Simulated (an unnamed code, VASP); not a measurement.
# Sr3Ga in VASP and in the unnamed code

File INCAR:

```
SYSTEM = Sr3Ga
PREC = Accurate
ENCUT = 600
EDIFF = 1E-7
ISMEAR = 0
SIGMA = 0.1
LREAL = .FALSE.
LASPH = .TRUE.
NELM = 60
ALGO = Fast
ISIF = 3
LWAVE = .FALSE.
LCHARG = .FALSE.
GGA = PE
IBRION = 2
NSW = 90
EDIFFG = -0.04
```

The input KPOINTS:

```
Automatic mesh
0
G
  6 6 6
  0 0 0
```

POSCAR

```
Sr3Ga
1.0
   -2.3490820790      2.3490820790      5.2473002285
    2.3490820790     -2.3490820790      5.2473002285
    2.3490820790      2.3490820790     -5.2473002285
Sr Ga
3 1
Direct
    0.5000000000      0.5000000000      0.0000000000
    0.2500000000      0.7500000000      0.5000000000
    0.7500000000      0.2500000000      0.5000000000
    0.0000000000      0.0000000000      0.0000000000
```

Input for the unnamed code:

```yaml
crystal:
  lattice:
    - [-2.349082079, 2.349082079, 5.2473002285]
    - [2.349082079, -2.349082079, 5.2473002285]
    - [2.349082079, 2.349082079, -5.2473002285]
  atoms:
    - { symbol: Sr, position: [0.5, 0.5, 0.0] }
    - { symbol: Sr, position: [0.25, 0.75, 0.5] }
    - { symbol: Sr, position: [0.75, 0.25, 0.5] }
    - { symbol: Ga, position: [0.0, 0.0, 0.0] }
basis:
  ecutwfc: 420
kpoints:
  mp_grid: { grid: [6, 6, 6] }
hamiltonian:
  xc: pbe
scf:
  occupations: { method: gaussian, width: 0.1 }
  lower_state_search: "off"
output:
  forces: true
  stress: true
  eigenvalues: true
relax:
  adjacent_minimum: "off"
  f_tol: 0.04
  max_steps: 70
  cell: { stress_tol: 0.4 }
```

Alike in both runs: task relaxation of cell and atoms; functional PBE; k mesh 6 × 6 × 6; occupations gaussian, width 0.1 eV; no spin polarisation.

```csv
,VASP,unnamed code
version,VASP 6.6.1,unnamed code
potentials or method,"VASP PAW PBE potentials, release 64 (Sr_sv, Ga_d), cutoff 600 eV","scalar-relativistic, plane waves, PAW"
valence electrons in the cell,43,43
```

```csv
,VASP,unnamed code,unnamed code less VASP
"gap on the k mesh at the Fermi level, each at its own relaxed structure (eV)",none,none,-
relaxed volume (Å³/atom),38.53,38.49,-0.044
relaxed length of the cell vector where the two differ most in proportion (Å),6.301,6.273,-0.0287
```

A gap of «none» marks a metal or a gap that the smearing closes.

Noted on VASP's run: the volume moved by over 15 %.

Cost of the runs:

- unnamed code: 63 s of wall time on 1 thread of an Arm Neoverse V2, started by `dft run input.yaml --threads 1 --pin off --max-ram 2560MiB --backend cpu --events-out ev --progress --plain --runs-dir out`.

Each run was timed once on a host shared with other jobs, which can slow it. The unnamed code's time covers its whole relaxation, of 10 steps. The unnamed code was a development build. These times show the scale of the cost.
